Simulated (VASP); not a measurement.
# TiC (Fm-3m) in VASP: notebook

Runs on TiC. Level: PBEsol. Tasks: relaxation of cell and atoms, single point.

Program: VASP 6.6.1. These are calculated values, not measurements. Logs are shortened: lines on timing, memory, paths and dates and some standing lists are left out, and cuts for length are marked.

## (1) The cell of the first run

The structure is cubic, space group Fm-3m (No. 225). Conventional cell: a = 4.331 Å, b = 4.331 Å, c = 4.331 Å, α = 90.00°, β = 90.00°, γ = 90.00°. Within 2.9 Å of Ti (site symmetry m-3m) lie 6 C at 2.17 Å. C (site symmetry m-3m) has 6 Ti at 2.17 Å within 2.9 Å.

## (2) Relaxation of cell and atoms, PBEsol

Contents of INCAR:

```
SYSTEM = TiC
PREC = Accurate ; ENCUT = 600
EDIFF = 1E-7 ; ISMEAR = 0
SIGMA = 0.1 ; LREAL = .FALSE.
LASPH = .TRUE. ; NELM = 120
ALGO = Normal ; ISIF = 3
LWAVE = .FALSE. ; LCHARG = .FALSE.
GGA = PS ; IBRION = 2
NSW = 100 ; EDIFFG = -0.002
GGA_COMPAT = .FALSE. ; NELMIN = 4
```

Contents of KPOINTS:

```
Automatic mesh
0
G
  14 14 14
  0 0 0
```

Contents of POSCAR:

```
TiC
1.0
    0.0000000000      2.1657188400      2.1657188400
    2.1657188400      0.0000000000      2.1657188400
    2.1657188400      2.1657188400      0.0000000000
Ti C
1 1
Direct
    0.0000000000      0.0000000000      0.0000000000
    0.5000000000      0.5000000000      0.5000000000
```

Potentials or basis: VASP PAW PBE potentials, release 64 (Ti_sv, C).

Launch:

```
> cat potpaw_PBE.64/Ti_sv/POTCAR potpaw_PBE.64/C/POTCAR > POTCAR
> mpirun -np 1 vasp_std > vasp.out
```

OUTCAR:

```text
SYSTEM = TiC
   PREC = Accurate
   ENCUT = 600
   EDIFF = 1E-7
   ISMEAR = 0
   LREAL = .FALSE.
   LASPH = .TRUE.
   NELM = 120
   ISIF = 3
   GGA = PS
   IBRION = 2
   NSW = 100
   EDIFFG = -0.002
   NELMIN = 4

 ion  position               nearest neighbor table
   1  0.000  0.000  0.000-   2 2.17   2 2.17   2 2.17   2 2.17   2 2.17   2 2.17
   2  0.500  0.500  0.500-   1 2.17   1 2.17   1 2.17   1 2.17   1 2.17   1 2.17

  LATTYP: Found a face centered cubic cell.
 ALAT       =     4.3314376800

  Lattice vectors:

 A1 = (   0.0000000000,   2.1657188400,   2.1657188400)
 A2 = (   2.1657188400,   0.0000000000,   2.1657188400)
 A3 = (   2.1657188400,   2.1657188400,   0.0000000000)

Analysis of symmetry for initial positions (statically):
=====================================================================
 Subroutine PRICEL returns:
 Original cell was already a primitive cell.

 Routine SETGRP: Setting up the symmetry group for a
 face centered cubic supercell.

 Subroutine GETGRP returns: Found 48 space group operations
 (whereof 48 operations were pure point group operations)
 out of a pool of 48 trial point group operations.

The static configuration has the point symmetry O_h .

Analysis of symmetry for dynamics (positions and initial velocities):
=====================================================================
 Subroutine PRICEL returns:
 Original cell was already a primitive cell.

 Routine SETGRP: Setting up the symmetry group for a
 face centered cubic supercell.

 Subroutine GETGRP returns: Found 48 space group operations
 (whereof 48 operations were pure point group operations)
 out of a pool of 48 trial point group operations.

The dynamic configuration has the point symmetry O_h .

 Subroutine INISYM returns: Found 48 space group operations
 (whereof 48 operations are pure point group operations),
 and found     1 'primitive' translations

----------------------------------------------------------------------------------------

                                     Primitive cell

  volume of cell :      20.3159

  direct lattice vectors                    reciprocal lattice vectors
     0.000000000  2.165718840  2.165718840    -0.230870227  0.230870227  0.230870227
     2.165718840  0.000000000  2.165718840     0.230870227 -0.230870227  0.230870227
     2.165718840  2.165718840  0.000000000     0.230870227  0.230870227 -0.230870227

  length of vectors
     3.062788956  3.062788956  3.062788956     0.399878963  0.399878963  0.399878963

  position of ions in fractional coordinates (direct lattice)
[... 93 lines left out ...]
   EFERMI =   0.00;   METHOD = LEGACY
   ISMEAR =     0;   SIGMA  =   0.10  broadening in eV -4-tet -1-fermi 0-gaus
   EFERMI_NEDOS =   21; number of points for ismear=-14 and -15
   IALGO  =     38    algorithm
   IMIX   =      4    mixing-type and parameters
     AMIX     =   0.40;   BMIX     =  1.00
     AMIX_MAG =   1.60;   BMIX_MAG =  1.00
  volume/ion in A,a.u.               =      10.16        68.55
  Fermi-wavevector in a.u.,A,eV,Ry     =   1.511829  2.856943 31.097854  2.285628
  Thomas-Fermi vector in A             =   2.621834
   LORBIT       =      0    0 simple, 1 ext, 2 COOP (PROOUT), +10 PAW based schemes
   GGA     = PS    functional components
   LHFCALC =     F    Hartree Fock is set to
   AEXX    =    0.0000 exact exchange contribution
   IVDW    =     0    specifies the selected vdW correction
   LEPSILON=     F    determine dielectric tensor
   LRPA    =     F    only Hartree local field effects (RPA)
 conjugate gradient relaxation of ions
 non-spin polarized calculation
 Gauss-broadening in eV      SIGMA  =   0.10
  energy-cutoff  :      600.00
  volume of cell :       20.32
 maximum number of plane-waves:       700
   NGX = 13   NGY = 13   NGZ = 13

--------------------------------------- Ionic step        1  -------------------------------------------

 number of electron      16.0000000 magnetization

 Free energy of the ion-electron system (eV)
  ---------------------------------------------------
  ext. energy  EPLUGINS =         0.00000000
  ---------------------------------------------------
  free energy    TOTEN  =       -19.79276571 eV

  energy without entropy =      -19.79116746  energy(sigma->0) =      -19.79196659

------------------------ aborting loop because EDIFF is reached ----------------------------------------

  FORCE on cell =-STRESS in cart. coord.  units (eV):
  Direction    XX          YY          ZZ          XY          YZ          ZX
  --------------------------------------------------------------------------------------
  -------------------------------------------------------------------------------------
  Total       -0.8327148     -0.8327148     -0.8327148      0.0000000      0.0000000      0.0000000
  in kB      -65.6705528    -65.6705528    -65.6705528      0.0000000      0.0000000      0.0000000
  external PRESSURE =     -65.6705528 kB  Pullay stress =       0.0000000 kB
[... 23 lines left out ...]
--------------------------------------- Ionic step        2  -------------------------------------------

 number of electron      16.0000002 magnetization

 E-fermi :  10.0301     XC(G=0): -13.1784

 val. band max:       10.0235588050   @ k =   0.3571   0.2857   0.0000
 cond. band min:      10.0650885088   @ k =   0.5000   0.5000   0.0000
 fundamental gap:      0.0415297039
 Fermi energy:        10.0301044423

 k-point     1 :       0.0000    0.0000    0.0000
  band No.  band energies     occupation
      1     -46.1220      2.00000
      2     -22.2127      2.00000
      3     -22.2127      2.00000
      4     -22.2127      2.00000
      5      -2.6159      2.00000
      6      10.7135      0.00000
      7      10.7135      0.00000
      8      10.7135      0.00000
      9      11.8159      0.00000
     10      11.8159      0.00000
     11      11.8159      0.00000
     12      11.8885      0.00000
[... 488 lines left out ...]
--------------------------------------- Ionic step        6  -------------------------------------------

 number of electron      16.0000003 magnetization

 Free energy of the ion-electron system (eV)
  ---------------------------------------------------
  ext. energy  EPLUGINS =         0.00000000
  ---------------------------------------------------
  free energy    TOTEN  =       -19.80370496 eV

  energy without entropy =      -19.80213228  energy(sigma->0) =      -19.80291862

 E-fermi :   9.6031     XC(G=0): -12.9954

 val. band max:        9.6019849227   @ k =   0.3571   0.2857   0.0000
 cond. band min:       9.6095064091   @ k =   0.5000   0.5000   0.0000
 fundamental gap:      0.0075214864
 Fermi energy:         9.6031483005

 k-point     1 :       0.0000    0.0000    0.0000
  band No.  band energies     occupation
      1     -46.6441      2.00000
      2     -22.7569      2.00000
      3     -22.7569      2.00000
      4     -22.7569      2.00000
      5      -2.8778      2.00000
      6      10.2822      0.00000
      7      10.2822      0.00000
      8      10.2822      0.00000
      9      11.3482      0.00000
     10      11.3482      0.00000
     11      11.3482      0.00000
     12      11.3917      0.00000
[... 374 lines left out ...]
  FREE ENERGIE OF THE ION-ELECTRON SYSTEM (eV)
  ---------------------------------------------------
  free  energy   TOTEN  =       -19.8037049588 eV

  energy  without entropy=      -19.8021322839  energy(sigma->0) =      -19.80291862

 reached required accuracy - stopping structural energy minimisation
```

OSZICAR:

```text
N       E                     dE             d eps       ncg     rms          rms(c)
DAV:   1     0.125510435014E+03    0.12551E+03   -0.91536E+03  2496   0.175E+03
DAV:   2    -0.144040032590E+02   -0.13991E+03   -0.13329E+03  2580   0.406E+02
DAV:   3    -0.246923815762E+02   -0.10288E+02   -0.98973E+01  3376   0.102E+02
[... 63 lines left out ...]
DAV:   3    -0.198037042174E+02    0.26010E-05   -0.10465E-05  2896   0.364E-02    0.440E-03
DAV:   4    -0.198037043166E+02   -0.99139E-07   -0.34352E-06  2688   0.192E-02    0.242E-03
DAV:   5    -0.198037047462E+02   -0.42965E-06   -0.38281E-07  2848   0.629E-03    0.711E-04
DAV:   6    -0.198037048823E+02   -0.13613E-06   -0.18452E-07  2108   0.242E-03    0.717E-04
DAV:   7    -0.198037049588E+02   -0.76423E-07   -0.33066E-08  1264   0.196E-03
   6 F= -.19803705E+02 E0= -.19802919E+02  d E =-.117053E-05
```

Run time: 79 s. Hardware: 1 thread of Intel Xeon 8481C, shared host; peak memory 0.17 GiB.

Results:

```
Free energy                           : -19.8037 eV
Relaxed volume                        : 9.90 Å³/atom
Relaxed cell                          : a = 3.036 Å, b = 3.036 Å, c = 3.036 Å, α = 60.00°, β = 60.00°, γ = 60.00°
Space group after relaxing (to 0.1 Å) : Fm-3m (No. 225)
Energy gained by relaxing             : 5.5 meV/atom
Ionic steps                           : 6
Pressure after relaxing               : 0.0 GPa
Band gap on the k mesh                : zero (bands 8 and 9 overlap by 1.08 eV)
```

Step by step:
```
step  energy change (eV)  largest force (eV/Å)  pressure (GPa)  volume (Å³)
   1              0.0000                0.0000           -6.57        20.32
   2              0.0094                0.0000            9.87        19.12
   3             -0.0109                0.0000           -0.06        19.80
   4             -0.0109                0.0000            0.07        19.79
   5             -0.0109                0.0000           -0.08        19.80
   6             -0.0109                0.0000            0.00        19.79
```

Final structure:
```yaml
crystal:
  lattice:
    - [0.00000, 2.14699, 2.14699]
    - [2.14699, 0.00000, 2.14699]
    - [2.14699, 2.14699, 0.00000]
  atoms:
    - { symbol: Ti, position: [0.00000, 0.00000, 0.00000] }
    - { symbol: C, position: [0.50000, 0.50000, 0.50000] }
```

Caveat: the PAW data sets were made with another functional, which shifts forces and pressure a little.

## (3) Single point, PBEsol

Contents of INCAR:

```
  ALGO = Normal
  EDIFF = 1E-6
  ENCUT = 600
  GGA = PS
  GGA_COMPAT = F
  ISIF = 2
  ISMEAR = 0
  LASPH = T
  LCHARG = F
  LREAL = F
  LWAVE = F
  NBANDS = 15
  NELM = 120
  PREC = Accurate
  SIGMA = 0.1
```

Contents of KPOINTS:

```
k-points
0
Gamma
  8 8 8
```

POSCAR is that of step 2.

Potentials or basis: VASP PAW PBE potentials, release 64 (Ti_sv, C).

Launch:

```
> cat potpaw_PBE.64/Ti_sv/POTCAR potpaw_PBE.64/C/POTCAR > POTCAR
> mpirun -np 1 vasp_std > vasp.out
```

Run time: 8.3 s. Hardware: 1 thread of Intel Xeon 8481C, shared host; peak memory 0.14 GiB.

It converged, with:

```
Free energy            : -19.7907 eV
Pressure               : -6.6 GPa
Band gap on the k mesh : zero (bands 8 and 9 overlap by 1.07 eV)
```

Levels at points of the mesh, in eV from the Fermi level:
```
           k point  band 4  band 5  band 6  band 7  band 8  band 9  band 10  band 11  band 12  band 13
(0.00, 0.00, 0.00)  -32.41  -12.32    0.71    0.71    0.71    1.75     1.75     1.75     1.77     1.77
(0.50, 0.00, 0.00)  -32.46   -8.80   -5.83   -2.85   -2.85    2.96     2.96     4.15     8.20     8.26
(0.50, 0.50, 0.00)  -32.58  -10.01   -3.39   -1.63    0.03    0.03     2.78     3.57     3.57     5.91
```

Caveat: the cell stands under tension; the PAW data sets were made with another functional, which shifts forces and pressure a little.

## (4) Single point, PBEsol

This run uses another cell than the first one, of 9.89 Å³/atom.

Contents of INCAR:

```
SYSTEM = TiC
ALGO = Normal
EDIFF = 1E-6
ENCUT = 600
GGA = PS
GGA_COMPAT = .False.
ISIF = 2
ISMEAR = 0
LASPH = .True.
LCHARG = .False.
LREAL = .False.
LWAVE = .False.
NBANDS = 15
NELM = 120
PREC = Accurate
SIGMA = 0.1
```

Contents of KPOINTS:

```
k-points
0
Gamma
  14 14 14
  0 0 0
```

Contents of POSCAR:

```
TiC
1.0
    0.0000000000      2.1464297714      2.1464297714
    2.1464297714      0.0000000000      2.1464297714
    2.1464297714      2.1464297714      0.0000000000
Ti C
1 1
Direct
    0.0000000000      0.0000000000      0.0000000000
    0.5000000000      0.5000000000      0.5000000000
```

Launch:

```
> cat potpaw_PBE.64/Ti_sv/POTCAR potpaw_PBE.64/C/POTCAR > POTCAR
> mpirun -np 1 vasp_std > vasp.out
```

Wall time 32 s (1 thread of Intel Xeon 8481C, shared host); peak memory 0.16 GiB.

The run converged. Its results:

| Property | Result |
| --- | --- |
| Free energy | -19.8030 eV |
| Pressure | 0.2 GPa |
| Band gap on the k mesh | zero (bands 8 and 9 overlap by 1.08 eV) |

Levels at points of the mesh, in eV from the Fermi level:
```tsv
k point	band 6	band 7	band 8	band 9	band 10	band 11
(0.00, 0.00, 0.00)	0.68	0.68	0.68	1.75	1.75	1.75
(0.50, 0.00, 0.00)	-5.99	-2.98	-2.98	3.03	3.03	4.27
(0.50, 0.50, 0.00)	-3.45	-1.75	0.01	0.01	2.84	3.66
```

Caveat: the PAW data sets were made with another functional, which shifts forces and pressure a little.

(Part 1 of 2 ends here.)

The gap in the log of VASP goes by the Fermi energy; the results here count the filled bands.